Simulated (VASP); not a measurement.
Write the native input for VASP 6.6.1 that does the following.

```
Task                   : single point
Functional             : PBE
Potentials or basis    : VASP PAW PBE potentials, release 64 (Cs_sv, Br)
Cutoff                 : 500 eV
k mesh                 : 4 × 4 × 4
Occupations            : gaussian, width 0.01 eV
Spin                   : no spin polarisation
Dipole correction      : no
Further INCAR settings : ALGO = Normal; EDIFF = 1e-06; NBANDS = 15
```

The structure of CsBr lies in POSCAR:

```
CsBr
1.0
    0.0000000000      3.7483856175      3.7483856175
    3.7483856175      0.0000000000      3.7483856175
    3.7483856175      3.7483856175      0.0000000000
Cs Br
1 1
Direct
    0.0000000000      0.0000000000      0.0000000000
    0.5000000000      0.5000000000      0.5000000000
```

This cell differs from its parent crystal: strain +2.5%.

These files were run (other wordings do the same):

INCAR

```
SYSTEM = CsBr
PREC = Accurate ; ENCUT = 500
EDIFF = 1E-6 ; ISMEAR = 0
SIGMA = 0.01 ; LREAL = .FALSE.
LASPH = .TRUE. ; NELM = 120
ALGO = Normal ; ISIF = 2
LWAVE = .FALSE. ; LCHARG = .TRUE.
GGA = PE ; LELF = .TRUE.
LVHAR = .TRUE. ; NBANDS = 15
GGA_COMPAT = .FALSE.
```

KPOINTS

```
regular mesh
0
G
  4 4 4
  0 0 0
```

Potentials or basis: VASP PAW PBE potentials, release 64 (Cs_sv, Br).

Run with:

```bash
$ cat potpaw_PBE.64/Cs_sv/POTCAR potpaw_PBE.64/Br/POTCAR > POTCAR
$ mpirun -np 1 vasp_std > vasp.out
```

Results of the run:

```json
{
 "Pressure": "-0.4 GPa",
 "Band gap on the k mesh": "4.16 eV"
}
```

Caveat: the cell differs from its parent crystal (strain +2.5%); the structure was generated, so it needn't be the stable form of CsBr; spin-orbit coupling is left out, which moves the levels of the heavy elements.

Run time: 35 s on 1 thread of Intel Xeon 8259CL, on a shared host, peak memory 0.23 GiB.
